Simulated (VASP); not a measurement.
# Si (P1) in VASP: single point with PBE0

Aim: the single point of Si with PBE0.

Everything below comes from runs of VASP 6.6.1. Logs are shortened: lines on timing, memory, paths and dates and some standing lists are left out, and cuts for length are marked.

## Step 1: The cell of the first run

The typed cell holds 15 atoms: a = 10.860 Å, b = 5.430 Å, c = 5.430 Å, α = 90.00°, β = 90.00°, γ = 90.00°.

## Step 2: Single point, PBE0

The input, POSCAR:

```
Si
1.0
   10.8600000000      0.0000000000      0.0000000000
    0.0000000000      5.4300000000      0.0000000000
    0.0000000000      0.0000000000      5.4300000000
Si
15
Direct
    0.0005740000      0.9966860000      0.9921590000
    0.0028620000      0.5036580000      0.5014090000
    0.2539240000      0.0032970000      0.4986950000
    0.1204690000      0.2497770000      0.2512250000
    0.1247400000      0.7467910000      0.7517610000
    0.3744750000      0.2449760000      0.7545420000
    0.3679700000      0.7566100000      0.2540310000
    0.5017240000      0.9954420000      0.9968840000
    0.5043080000      0.4982360000      0.5079880000
    0.7511870000      0.9969860000      0.4993270000
    0.7489650000      0.5033010000      0.0024170000
    0.6236760000      0.2419470000      0.2570220000
    0.6274030000      0.7549770000      0.7402560000
    0.8762100000      0.2501360000      0.7411620000
    0.8705500000      0.7615670000      0.2525200000
```

The input, INCAR.step1:

```
PREC = Accurate
ENCUT = 400
EDIFF = 1E-5
ISMEAR = 0
SIGMA = 0.01
LREAL = False
LASPH = True
NELM = 120
ALGO = Normal
ISIF = 2
LWAVE = True
LCHARG = False
GGA = PE
NBANDS = 43
GGA_COMPAT = False
```

The input, INCAR.step2:

```
PREC = Accurate
ENCUT = 400
EDIFF = 1E-6
ISMEAR = 0
SIGMA = 0.01
LREAL = False
LASPH = True
NELM = 120
ALGO = Normal
ISIF = 2
LWAVE = False
LCHARG = False
GGA = PE
LHFCALC = True
AEXX = 0.25
PRECFOCK = Fast
ISTART = 1
NBANDS = 43
GGA_COMPAT = False
```

The input, KPOINTS:

```
Automatic mesh
0
Gamma
  1 1 1
```

Potentials or basis: VASP PAW PBE potentials, release 64 (Si).

Command:

```
cat potpaw_PBE.64/Si/POTCAR > POTCAR
cp INCAR.step1 INCAR
mpirun -np 1 vasp_gam > vasp.out
cp INCAR.step2 INCAR
mpirun -np 1 vasp_gam > vasp.out
```

OUTCAR:

```text
PREC = Accurate
   ENCUT = 400
   EDIFF = 1E-6
   ISMEAR = 0
   LREAL = False
   LASPH = True
   NELM = 120
   ISIF = 2
   GGA = PE
   LHFCALC = True
   AEXX = 0.25
   PRECFOCK = Fast
   ISTART = 1

 ion  position               nearest neighbor table
   1  0.001  0.997  0.992-   5 2.32   4 2.36  14 2.36  15 2.37
   2  0.003  0.504  0.501-   5 2.31   4 2.32  14 2.34  15 2.42
   3  0.254  0.003  0.499-   7 2.26   6 2.32   4 2.39   5 2.41
   4  0.120  0.250  0.251-   2 2.32   1 2.36   3 2.39
   5  0.125  0.747  0.752-   2 2.31   1 2.32   3 2.41
   6  0.374  0.245  0.755-   3 2.32   8 2.34   9 2.38
   7  0.368  0.757  0.254-   3 2.26   8 2.40   9 2.46
   8  0.502  0.995  0.997-   6 2.34  13 2.35  12 2.35   7 2.40
   9  0.504  0.498  0.508-  13 2.31  12 2.34   6 2.38   7 2.46
  10  0.751  0.997  0.499-  15 2.26  13 2.29  12 2.33  14 2.34
  11  0.749  0.503  0.002-  15 2.36  13 2.37  12 2.40  14 2.41
  12  0.624  0.242  0.257-  10 2.33   9 2.34   8 2.35  11 2.40
  13  0.627  0.755  0.740-  10 2.29   9 2.31   8 2.35  11 2.37
  14  0.876  0.250  0.741-  10 2.34   2 2.34   1 2.36  11 2.41
  15  0.871  0.762  0.253-  10 2.26  11 2.36   1 2.37   2 2.42

  LATTYP: Found a simple tetragonal cell.
 ALAT       =     5.4300000000
 C/A-ratio  =     2.0000000000

  Lattice vectors:

 A1 = (   0.0000000000,   5.4300000000,   0.0000000000)
 A2 = (   0.0000000000,   0.0000000000,   5.4300000000)
 A3 = (  10.8600000000,   0.0000000000,   0.0000000000)

Analysis of symmetry for initial positions (statically):
=====================================================================
 Subroutine PRICEL returns:
 Original cell was already a primitive cell.

 Routine SETGRP: Setting up the symmetry group for a
 simple tetragonal supercell.

 Subroutine GETGRP returns: Found  1 space group operations
 (whereof  1 operations were pure point group operations)
 out of a pool of 16 trial point group operations.

The static configuration has the point symmetry C_1 .

Analysis of symmetry for dynamics (positions and initial velocities):
=====================================================================
 Subroutine PRICEL returns:
 Original cell was already a primitive cell.

 Routine SETGRP: Setting up the symmetry group for a
 simple tetragonal supercell.

 Subroutine GETGRP returns: Found  1 space group operations
 (whereof  1 operations were pure point group operations)
 out of a pool of 16 trial point group operations.

The dynamic configuration has the point symmetry C_1 .

 Subroutine INISYM returns: Found  1 space group operations
 (whereof  1 operations are pure point group operations),
 and found     1 'primitive' translations

----------------------------------------------------------------------------------------

                                     Primitive cell

  volume of cell :     320.2060

  direct lattice vectors                    reciprocal lattice vectors
    10.860000000  0.000000000  0.000000000     0.092081031  0.000000000  0.000000000
     0.000000000  5.430000000  0.000000000     0.000000000  0.184162063  0.000000000
     0.000000000  0.000000000  5.430000000     0.000000000  0.000000000  0.184162063

  length of vectors
    10.860000000  5.430000000  5.430000000     0.092081031  0.184162063  0.184162063

  position of ions in fractional coordinates (direct lattice)
     0.000574000  0.996686000  0.992159000
     0.002862000  0.503658000  0.501409000
     0.253924000  0.003297000  0.498695000
     0.120469000  0.249777000  0.251225000
     0.124740000  0.746791000  0.751761000
     0.374475000  0.244976000  0.754542000
     0.367970000  0.756610000  0.254031000
     0.501724000  0.995442000  0.996884000
     0.504308000  0.498236000  0.507988000
     0.751187000  0.996986000  0.499327000
     0.748965000  0.503301000  0.002417000
     0.623676000  0.241947000  0.257022000
     0.627403000  0.754977000  0.740256000
     0.876210000  0.250136000  0.741162000
     0.870550000  0.761567000  0.252520000

  ion indices of the primitive-cell ions
   primitive index   ion index
                 1           1
                 2           2
                 3           3
                 4           4
                 5           5
                 6           6
                 7           7
                 8           8
                 9           9
                10          10
                11          11
                12          12
                13          13
                14          14
                15          15

----------------------------------------------------------------------------------------

 KPOINTS: Automatic mesh

Automatic generation of k-mesh.
 Grid dimensions read from file:
 generate k-points for:    1    1    1

 Generating k-lattice:

  Cartesian coordinates                     Fractional coordinates (reciprocal lattice)
     0.092081031  0.000000000  0.000000000     1.000000000  0.000000000  0.000000000
     0.000000000  0.184162063  0.000000000     0.000000000  1.000000000  0.000000000
     0.000000000  0.000000000  0.184162063     0.000000000  0.000000000  1.000000000

  Length of vectors
     0.092081031  0.184162063  0.184162063

  Shift w.r.t. Gamma in fractional coordinates (k-lattice)
     0.000000000  0.000000000  0.000000000

 Subroutine IBZKPT returns following result:
 ===========================================

 Found      1 irreducible k-points:

 Following reciprocal coordinates:
            Coordinates               Weight
  0.000000  0.000000  0.000000      1.000000
   k-points           NKPTS =      1   k-points in BZ     NKDIM =      1   number of bands    NBANDS=     43
   number of dos      NEDOS =    301   number of ions     NIONS =     15
   total plane-waves  NPLWV =  93312
   dimension x,y,z NGX =    72 NGY =   36 NGZ =   36
   dimension x,y,z NGXF=   144 NGYF=   72 NGZF=   72
   ions per type =              15
   NGX,Y,Z   is equivalent  to a cutoff of  11.02, 11.02, 11.02 a.u.
   NGXF,Y,Z  is equivalent  to a cutoff of  22.04, 22.04, 22.04 a.u.
 SYSTEM =  unknown system
   PREC   = accura    normal or accurate (medium, high low for compatibility)
   ISTART =      1    job   : 0-new  1-cont  2-samecut
   ICHARG =      0    charge: 1-file 2-atom 10-const
   ISPIN  =      1    spin polarized calculation?
   LNONCOLLINEAR =      F non collinear calculations
   LSORBIT =      F    spin-orbit coupling
   LASPH  =      T    aspherical Exc in radial PAW
   ENCUT  =  400.0 eV  29.40 Ry    5.42 a.u.  17.71  8.85  8.85*2*pi/ulx,y,z
   NELM   =    120;   NELMIN=  2; NELMDL=  0     # of ELM steps
   EDIFF  = 0.1E-05   stopping-criterion for ELM
   LREAL  =      F    real-space projection
   EDIFFG = 0.1E-04   stopping-criterion for IOM
   NSW    =      0    number of steps for IOM
   IBRION =     -1    ionic relax: 0-MD 1-quasi-New 2-CG
   NFREE  =      0    steps in history (QN), initial steepest desc. (CG)
   ISIF   =      2    stress and relaxation
   ISYM   =      3    0-nonsym 1-usesym 2-fastsym
   POTIM  = 0.5000    time-step for ionic-motion
   TEBEG  =    0.0;   TEEND  =   0.0 temperature during run
   PSTRESS=    0.0 pullay stress
   NELECT =      60.0000    total number of electrons
   NUPDOWN=      -1.0000    fix difference up-down
   EMIN   =  10.00;   EMAX   =-10.00  energy-range for DOS
   EFERMI =   0.00;   METHOD = LEGACY
   ISMEAR =     0;   SIGMA  =   0.01  broadening in eV -4-tet -1-fermi 0-gaus
   EFERMI_NEDOS =   21; number of points for ismear=-14 and -15
   IALGO  =     38    algorithm
   IMIX   =      1    mixing-type and parameters
     AMIX     =   0.40;   BMIX     =  1.00
     AMIX_MAG =   1.60;   BMIX_MAG =  1.00
  volume/ion in A,a.u.               =      21.35       144.06
  Fermi-wavevector in a.u.,A,eV,Ry     =   0.936804  1.770303 11.940497  0.877602
  Thomas-Fermi vector in A             =   2.063851
   LORBIT       =      0    0 simple, 1 ext, 2 COOP (PROOUT), +10 PAW based schemes
   GGA     = PE    functional components
   LHFCALC =     T    Hartree Fock is set to
   PRECFOCK=fast      Normal, Fast or Accurate (Low or Medium for compatibility)
   ENCUT4O =  -1.0   cutoff for four orbital integrals eV
   NKREDX  =     1    reduce k-point grid by
   NKREDY  =     1    reduce k-point grid by
   NKREDZ  =     1    reduce k-point grid by
   AEXX    =    0.2500 exact exchange contribution
   HFSCREEN=    0.0000 screening length (either q_TF or 0.3 A-1)
   HFSCREENC=   0.0000 screening length for correlation (either q_TF or 0.3 A-1)
   ENCUTFOCK=  -1.0 apply spherical cutoff to Coloumb kernel
   IVDW    =     0    specifies the selected vdW correction
   LEPSILON=     F    determine dielectric tensor
   LRPA    =     F    only Hartree local field effects (RPA)
 non-spin polarized calculation
 Gauss-broadening in eV      SIGMA  =   0.01
  energy-cutoff  :      400.00
  volume of cell :      320.21
 maximum number of plane-waves:      2926
 NGX is ok and might be reduce to    70

 number of electron      59.9999999 magnetization

 Free energy of the ion-electron system (eV)
  ---------------------------------------------------
  ext. energy  EPLUGINS =         0.00000000
  ---------------------------------------------------
  free energy    TOTEN  =       -94.41792685 eV

  energy without entropy =      -94.41792685  energy(sigma->0) =      -94.41792685

 E-fermi :   5.4127     XC(G=0):  -7.2303

 val. band max:        5.3302470677   @ k =   0.0000   0.0000   0.0000
 cond. band min:       6.6975170134   @ k =   0.0000   0.0000   0.0000
 fundamental gap:      1.3672699457
 Fermi energy:         5.4126795777

 k-point     1 :       0.0000    0.0000    0.0000
  band No.  band energies     occupation
      1      -8.6982      2.00000
      2      -7.5210      2.00000
      3      -7.1285      2.00000
      4      -4.4744      2.00000
      5      -4.3418      2.00000
      6      -4.2688      2.00000
[... 34 lines left out ...]
     41       9.0614      0.00000
     42       9.1834      0.00000
 [bands above 42 left out]

------------------------ aborting loop because EDIFF is reached ----------------------------------------

  FORCE on cell =-STRESS in cart. coord.  units (eV):
  Direction    XX          YY          ZZ          XY          YZ          ZX
  --------------------------------------------------------------------------------------
  -------------------------------------------------------------------------------------
  Total      -15.2114926     10.7900604     10.1593928     -0.5484557      3.5977055     -1.5186964
  in kB      -76.1119642     53.9889614     50.8333639     -2.7442438     18.0014174     -7.5989232
  external PRESSURE =       9.5701204 kB  Pullay stress =       0.0000000 kB

 VOLUME and BASIS-vectors are now :
 -----------------------------------------------------------------------------
  energy-cutoff  :      400.00
  volume of cell :      320.21
      direct lattice vectors                 reciprocal lattice vectors
    10.860000000  0.000000000  0.000000000     0.092081031  0.000000000  0.000000000
     0.000000000  5.430000000  0.000000000     0.000000000  0.184162063  0.000000000
     0.000000000  0.000000000  5.430000000     0.000000000  0.000000000  0.184162063

 POSITION                                       TOTAL-FORCE (eV/Angst)
 -----------------------------------------------------------------------------------
      0.00623      5.41200      5.38742        -0.000193      0.215851      0.350242
      0.03108      2.73486      2.72265        -0.324712      0.354659     -0.307119
      2.75761      0.01790      2.70791        -1.114505      0.039073      0.316096
      1.30829      1.35629      1.36415        -0.429850     -0.422287      0.125846
      1.35468      4.05508      4.08206        -0.061204      0.454950     -0.430126
      4.06680      1.33022      4.09716         1.043656      0.077814     -0.284947
      3.99615      4.10839      1.37939         1.744941     -0.405538      0.041971
      5.44872      5.40525      5.41308        -0.385258     -0.222745      0.198320
      5.47678      2.70542      2.75837        -0.969124      0.152295     -0.524532
      8.15789      5.41363      2.71135        -0.183683      0.724383      0.095640
      8.13376      2.73292      0.01312        -0.175391     -0.569495     -0.176079
      6.77312      1.31377      1.39563         0.174049      0.415738     -0.345316
      6.81360      4.09953      4.01959         0.189143     -0.207622      0.737735
      9.51564      1.35824      4.02451        -0.163307      0.188401      0.565963
      9.45417      4.13531      1.37118         0.655438     -0.795477     -0.363694
 -----------------------------------------------------------------------------------
    total drift:                               -0.000001     -0.000367      0.000199

  FREE ENERGIE OF THE ION-ELECTRON SYSTEM (eV)
  ---------------------------------------------------
  free  energy   TOTEN  =       -94.4179268548 eV

  energy  without entropy=      -94.4179268548  energy(sigma->0) =      -94.41792685
```

Run time: 77 s. Hardware: 1 thread of Intel Xeon (Emerald Rapids), shared host; peak memory 0.27 GiB.

Results:

| Property | Result |
| --- | --- |
| Free energy | -94.4179 eV |
| Pressure | 1.0 GPa |
| Largest force | 1.792 eV/Å |

Forces on the atoms (eV/Å):
```
Si   0.000  0.216  0.350
Si  -0.325  0.355 -0.307
Si  -1.115  0.039  0.316
Si  -0.430 -0.422  0.126
Si  -0.061  0.455 -0.430
Si   1.044  0.078 -0.285
Si   1.745 -0.406  0.042
Si  -0.385 -0.223  0.198
Si  -0.969  0.152 -0.525
Si  -0.184  0.724  0.096
Si  -0.175 -0.569 -0.176
Si   0.174  0.416 -0.345
Si   0.189 -0.208  0.738
Si  -0.163  0.188  0.566
Si   0.655 -0.795 -0.364
```

Caveat: the k points lie up to 1.16 Å⁻¹ apart, too coarse for converged energies, forces and pressures; the PAW data sets were made with another functional, which shifts forces and pressure a little.
